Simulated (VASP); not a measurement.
# ZnCo3 (Fm-3m) in VASP: further runs

Runs on ZnCo3. Level: LDA. Tasks: single point.

All numbers are computed with VASP 6.6.1; they aren't measurements. Logs are shortened: lines on timing, memory, paths and dates and some standing lists are left out, and cuts for length are marked.

## (1) The cell of the first run

The structure is cubic, space group Fm-3m (No. 225). The conventional cell has a = 5.689 Å, b = 5.689 Å, c = 5.689 Å, α = 90.00°, β = 90.00°, γ = 90.00°. Zn (site symmetry m-3m) has 14 Co at 2.46 to 2.84 Å within 3.3 Å. Within 3.3 Å of Co (site symmetry -43m) lie 4 Zn at 2.46 Å and 10 Co at 2.46 to 2.84 Å. Co (site symmetry m-3m) has 8 Co at 2.46 Å and 6 Zn at 2.84 Å within 3.3 Å.

## (2) Single point, LDA, collinear spin, ferromagnetic start

Input file INCAR:

```
SYSTEM = ZnCo3
  PREC = Accurate
  ENCUT = 600
  EDIFF = 1E-6
  ISMEAR = -1
  SIGMA = 0.05
  LREAL = .False.
  LASPH = .True.
  NELM = 200
  ALGO = Normal
  ISIF = 2
  LWAVE = .False.
  LCHARG = .False.
  ISPIN = 2
  MAGMOM = 0.09 2.31 2.31 2.51
  LORBIT = 11
  NUPDOWN = 6.8
  LMAXMIX = 4
  NBANDS = 32
  GGA_COMPAT = .False.
```

Input file KPOINTS:

```
regular mesh
0
Gamma
  7 7 7
  0 0 0
```

Input file POSCAR:

```
ZnCo3
1.0
    0.0000000000      2.8446290000      2.8446290000
    2.8446290000      0.0000000000      2.8446290000
    2.8446290000      2.8446290000      0.0000000000
Zn Co
1 3
Direct
    0.0000000000      0.0000000000      0.0000000000
    0.2500000000      0.2500000000      0.2500000000
    0.7500000000      0.7500000000      0.7500000000
    0.5000000000      0.5000000000      0.5000000000
```

Potentials or basis: VASP PAW LDA potentials, release 64 (Zn, Co).

Command:

```
$ cat potpaw_LDA.64/Zn/POTCAR potpaw_LDA.64/Co/POTCAR > POTCAR
$ mpirun -np 1 vasp_std > vasp.out
```

OUTCAR:

```text
SYSTEM = ZnCo3
   PREC = Accurate
   ENCUT = 600
   EDIFF = 1E-6
   ISMEAR = -1
   LREAL = .False.
   LASPH = .True.
   NELM = 200
   ISIF = 2
   ISPIN = 2
   LORBIT = 11
   NUPDOWN = 6.8

 ion  position               nearest neighbor table
   1  0.000  0.000  0.000-   3 2.46   3 2.46   3 2.46   2 2.46   3 2.46   2 2.46   2 2.46   2 2.46
                             4 2.84   4 2.84   4 2.84   4 2.84   4 2.84   4 2.84
   2  0.250  0.250  0.250-   1 2.46   1 2.46   1 2.46   1 2.46   4 2.46   4 2.46   4 2.46   4 2.46
                             3 2.84   3 2.84   3 2.84   3 2.84   3 2.84   3 2.84
   3  0.750  0.750  0.750-   4 2.46   4 2.46   4 2.46   1 2.46   4 2.46   1 2.46   1 2.46   1 2.46
                             2 2.84   2 2.84   2 2.84   2 2.84   2 2.84   2 2.84
   4  0.500  0.500  0.500-   2 2.46   2 2.46   2 2.46   2 2.46   3 2.46   3 2.46   3 2.46   3 2.46
                             1 2.84   1 2.84   1 2.84   1 2.84   1 2.84   1 2.84

  LATTYP: Found a face centered cubic cell.
 ALAT       =     5.6892580000

  Lattice vectors:

 A1 = (   0.0000000000,   2.8446290000,   2.8446290000)
 A2 = (   2.8446290000,   0.0000000000,   2.8446290000)
 A3 = (   2.8446290000,   2.8446290000,   0.0000000000)

Analysis of symmetry for initial positions (statically):
=====================================================================
 Subroutine PRICEL returns:
 Original cell was already a primitive cell.

 Routine SETGRP: Setting up the symmetry group for a
 face centered cubic supercell.

 Subroutine GETGRP returns: Found 48 space group operations
 (whereof 48 operations were pure point group operations)
 out of a pool of 48 trial point group operations.

The static configuration has the point symmetry O_h .

Analysis of symmetry for dynamics (positions and initial velocities):
=====================================================================
 Subroutine PRICEL returns:
 Original cell was already a primitive cell.

 Routine SETGRP: Setting up the symmetry group for a
 face centered cubic supercell.

 Subroutine GETGRP returns: Found 48 space group operations
 (whereof 48 operations were pure point group operations)
 out of a pool of 48 trial point group operations.

The dynamic configuration has the point symmetry O_h .

Analysis of structural, dynamic, and magnetic symmetry:
=====================================================================
 Subroutine PRICEL returns:
 Original cell was already a primitive cell.

 Routine SETGRP: Setting up the symmetry group for a
 face centered cubic supercell.

 Subroutine GETGRP returns: Found 48 space group operations
 (whereof 48 operations were pure point group operations)
 out of a pool of 48 trial point group operations.

The overall configuration has the point symmetry O_h .

 Subroutine INISYM returns: Found 48 space group operations
 (whereof 48 operations are pure point group operations),
 and found     1 'primitive' translations

----------------------------------------------------------------------------------------

                                     Primitive cell

  volume of cell :      46.0370

  direct lattice vectors                    reciprocal lattice vectors
     0.000000000  2.844629000  2.844629000    -0.175769846  0.175769846  0.175769846
     2.844629000  0.000000000  2.844629000     0.175769846 -0.175769846  0.175769846
     2.844629000  2.844629000  0.000000000     0.175769846  0.175769846 -0.175769846

  length of vectors
     4.022912912  4.022912912  4.022912912     0.304442303  0.304442303  0.304442303

  position of ions in fractional coordinates (direct lattice)
     0.000000000  0.000000000  0.000000000
     0.250000000  0.250000000  0.250000000
     0.750000000  0.750000000  0.750000000
     0.500000000  0.500000000  0.500000000

  ion indices of the primitive-cell ions
   primitive index   ion index
                 1           1
                 2           2
                 3           3
                 4           4

----------------------------------------------------------------------------------------

 KPOINTS: regular mesh

Automatic generation of k-mesh.
 Grid dimensions read from file:
 generate k-points for:    7    7    7

 Generating k-lattice:

  Cartesian coordinates                     Fractional coordinates (reciprocal lattice)
    -0.025109978  0.025109978  0.025109978     0.142857143  0.000000000  0.000000000
     0.025109978 -0.025109978  0.025109978     0.000000000  0.142857143  0.000000000
     0.025109978  0.025109978 -0.025109978     0.000000000  0.000000000  0.142857143

  Length of vectors
     0.043491758  0.043491758  0.043491758

  Shift w.r.t. Gamma in fractional coordinates (k-lattice)
     0.000000000  0.000000000  0.000000000

 Subroutine IBZKPT returns following result:
 ===========================================

 Found     20 irreducible k-points:

 Following reciprocal coordinates:
            Coordinates               Weight
  0.000000  0.000000  0.000000      1.000000
  0.142857  0.000000  0.000000      8.000000
  0.285714  0.000000  0.000000      8.000000
  0.428571  0.000000  0.000000      8.000000
  0.142857  0.142857  0.000000      6.000000
  0.285714  0.142857  0.000000     24.000000
[... 12 lines left out ...]
 -0.428571  0.428571  0.142857     24.000000
 -0.285714  0.428571  0.142857     24.000000
   k-points           NKPTS =     20   k-points in BZ     NKDIM =     20   number of bands    NBANDS=     32
   number of dos      NEDOS =    301   number of ions     NIONS =      4
   total plane-waves  NPLWV =  32768
   dimension x,y,z NGX =    32 NGY =   32 NGZ =   32
   dimension x,y,z NGXF=    64 NGYF=   64 NGZF=   64
   ions per type =               1   3
   NGX,Y,Z   is equivalent  to a cutoff of  13.22, 13.22, 13.22 a.u.
   NGXF,Y,Z  is equivalent  to a cutoff of  26.45, 26.45, 26.45 a.u.
 SYSTEM =  ZnCo3
   PREC   = accura    normal or accurate (medium, high low for compatibility)
   ISTART =      0    job   : 0-new  1-cont  2-samecut
   ICHARG =      2    charge: 1-file 2-atom 10-const
   ISPIN  =      2    spin polarized calculation?
   LNONCOLLINEAR =      F non collinear calculations
   LSORBIT =      F    spin-orbit coupling
   LASPH  =      T    aspherical Exc in radial PAW
   ENCUT  =  600.0 eV  44.10 Ry    6.64 a.u.   8.03  8.03  8.03*2*pi/ulx,y,z
   NELM   =    200;   NELMIN=  2; NELMDL= -5     # of ELM steps
   EDIFF  = 0.1E-05   stopping-criterion for ELM
   LREAL  =      F    real-space projection
   EDIFFG = 0.1E-04   stopping-criterion for IOM
   NSW    =      0    number of steps for IOM
   IBRION =     -1    ionic relax: 0-MD 1-quasi-New 2-CG
   NFREE  =      0    steps in history (QN), initial steepest desc. (CG)
   ISIF   =      2    stress and relaxation
   ISYM   =      2    0-nonsym 1-usesym 2-fastsym
   POTIM  = 0.5000    time-step for ionic-motion
   TEBEG  =    0.0;   TEEND  =   0.0 temperature during run
   PSTRESS=    0.0 pullay stress
   NELECT =      39.0000    total number of electrons
   NUPDOWN=       6.8000    fix difference up-down
   EMIN   =  10.00;   EMAX   =-10.00  energy-range for DOS
   EFERMI =   0.00;   METHOD = LEGACY
   ISMEAR =    -1;   SIGMA  =   0.05  broadening in eV -4-tet -1-fermi 0-gaus
   EFERMI_NEDOS =   21; number of points for ismear=-14 and -15
   IALGO  =     38    algorithm
   IMIX   =      4    mixing-type and parameters
     AMIX     =   0.40;   BMIX     =  1.00
     AMIX_MAG =   1.60;   BMIX_MAG =  1.00
  volume/ion in A,a.u.               =      11.51        77.67
  Fermi-wavevector in a.u.,A,eV,Ry     =   1.549033  2.927248 32.647233  2.399504
  Thomas-Fermi vector in A             =   2.653898
   LORBIT       =     11    0 simple, 1 ext, 2 COOP (PROOUT), +10 PAW based schemes
   GGA     = CA    functional components
   LHFCALC =     F    Hartree Fock is set to
   AEXX    =    0.0000 exact exchange contribution
   IVDW    =     0    specifies the selected vdW correction
   LEPSILON=     F    determine dielectric tensor
   LRPA    =     F    only Hartree local field effects (RPA)
 spin polarized calculation
  energy-cutoff  :      600.00
  volume of cell :       46.04
 maximum number of plane-waves:      1550
   NGX = 17   NGY = 17   NGZ = 17

 number of electron      39.0000013 magnetization       6.7999475

 Free energy of the ion-electron system (eV)
  ---------------------------------------------------
  ext. energy  EPLUGINS =         0.00000000
  ---------------------------------------------------
  free energy    TOTEN  =       -24.66386773 eV

  energy without entropy =      -24.62842290  energy(sigma->0) =      -24.64614532

 E-fermi :   7.5826     XC(G=0): -13.4240

 val. band max:        9.3738706527   @ k =  -0.4286   0.2857   0.1429
 cond. band min:       7.6116062981   @ k =   0.4286   0.1429   0.0000
 fundamental gap:     -1.7622643546
 Fermi energy:         9.5108030258

 spin component 1

 k-point     1 :       0.0000    0.0000    0.0000
  band No.  band energies     occupation
      1      -1.7264      1.00000
      2       0.8862      1.00000
      3       0.8862      1.00000
      4       0.9662      1.00000
      5       0.9662      1.00000
      6       0.9662      1.00000
[... 669 lines left out ...]
     30      22.1012      0.00000
     31      23.1420      0.00000
 Fermi energy:         7.5826368570

 spin component 2

 k-point     1 :       0.0000    0.0000    0.0000
  band No.  band energies     occupation
      1      -1.3389      1.00000
      2       1.0744      1.00000
      3       1.0744      1.00000
      4       1.0772      1.00000
      5       1.0772      1.00000
      6       1.0772      1.00000
[... 669 lines left out ...]
     30      22.6518      0.00000
     31      23.8451      0.00000
 [bands above 31 left out]

------------------------ aborting loop because EDIFF is reached ----------------------------------------

  FORCE on cell =-STRESS in cart. coord.  units (eV):
  Direction    XX          YY          ZZ          XY          YZ          ZX
  --------------------------------------------------------------------------------------
  -------------------------------------------------------------------------------------
  Total       -1.5620074     -1.5620074     -1.5620074     -0.0000000      0.0000000      0.0000000
  in kB      -54.3609186    -54.3609186    -54.3609186     -0.0000000      0.0000000      0.0000000
  external PRESSURE =     -54.3609186 kB  Pullay stress =       0.0000000 kB

 VOLUME and BASIS-vectors are now :
 -----------------------------------------------------------------------------
  energy-cutoff  :      600.00
  volume of cell :       46.04
      direct lattice vectors                 reciprocal lattice vectors
     0.000000000  2.844629000  2.844629000    -0.175769846  0.175769846  0.175769846
     2.844629000  0.000000000  2.844629000     0.175769846 -0.175769846  0.175769846
     2.844629000  2.844629000  0.000000000     0.175769846  0.175769846 -0.175769846

 POSITION                                       TOTAL-FORCE (eV/Angst)
 -----------------------------------------------------------------------------------
      0.00000      0.00000      0.00000        -0.000000     -0.000000     -0.000000
      1.42231      1.42231      1.42231         0.000000      0.000000      0.000000
      4.26694      4.26694      4.26694        -0.000000     -0.000000     -0.000000
      2.84463      2.84463      2.84463        -0.000000     -0.000000     -0.000000
 -----------------------------------------------------------------------------------
    total drift:                                0.000000     -0.000000      0.000000

  FREE ENERGIE OF THE ION-ELECTRON SYSTEM (eV)
  ---------------------------------------------------
  free  energy   TOTEN  =       -24.6638677348 eV

  energy  without entropy=      -24.6284228993  energy(sigma->0) =      -24.64614532

 total charge

# of ion       s       p       d       tot
------------------------------------------
    1        0.638   0.660   9.749  11.048
    2        0.462   0.516   7.197   8.175
    3        0.462   0.516   7.197   8.175
    4        0.489   0.538   7.113   8.140
--------------------------------------------------
tot          2.052   2.230  31.257  35.539

 magnetization (x)

# of ion       s       p       d       tot
------------------------------------------
    1        0.019   0.057   0.037   0.112
    2        0.031   0.061   2.017   2.110
    3        0.031   0.061   2.017   2.110
    4        0.012   0.049   2.203   2.265
--------------------------------------------------
tot          0.093   0.229   6.274   6.596
```

Wall time 2.1 min (1 thread of Intel Xeon 8259CL, shared host); peak memory 0.2 GiB.

Results:

* Free energy: -24.6639 eV
* Pressure: -5.4 GPa
* Net moment: 6.80 μB per cell
* Site moments: Zn +0.11; Co +2.11, +2.27 (each value once) μB
* Valence electrons inside the program's atomic spheres: Zn 11.05; Co 8.18, 8.14 (each value once)

Caveat: the cell stands under tension; the total moment is fixed, so each spin has its own Fermi level and the state may be an excited one.

## (3) Single point, LDA, collinear spin, ferromagnetic start

Input file INCAR:

```
SYSTEM = ZnCo3
  ALGO = Normal
  EDIFF = 1E-6
  ENCUT = 600
  GGA_COMPAT = .False.
  ISIF = 2
  ISMEAR = -1
  ISPIN = 2
  LASPH = .True.
  LCHARG = .False.
  LMAXMIX = 4
  LORBIT = 11
  LREAL = .False.
  LWAVE = .False.
  MAGMOM = 0.3 2.89 2.89 2.92
  NBANDS = 32
  NELM = 200
  NUPDOWN = 9.0
  PREC = Accurate
  SIGMA = 0.05
```

Input file KPOINTS:

```
k-points
0
Gamma
  7 7 7
  0 0 0
```

POSCAR is that of step 2.

Potentials or basis: VASP PAW LDA potentials, release 64 (Zn, Co).

Command:

```
$ cat potpaw_LDA.64/Zn/POTCAR potpaw_LDA.64/Co/POTCAR > POTCAR
$ mpirun -np 1 vasp_std > vasp.out
```

Run time: 1.9 min. Hardware: 1 thread of Intel Xeon 8259CL, shared host; peak memory 0.2 GiB.

Results (log left out):

```yaml
Free_energy: -20.5452 eV
Pressure: 11.9 GPa
Net_moment: 9.00 μB per cell
Site_moments: Zn +0.36; Co +2.69, +2.70 (each value once) μB
Valence_electrons_inside_the_program's_atomic_spheres: Zn 11.11; Co 8.11, 8.12 (each value once)
```

Caveat: the cell stands under pressure; the total moment is fixed, so each spin has its own Fermi level and the state may be an excited one.
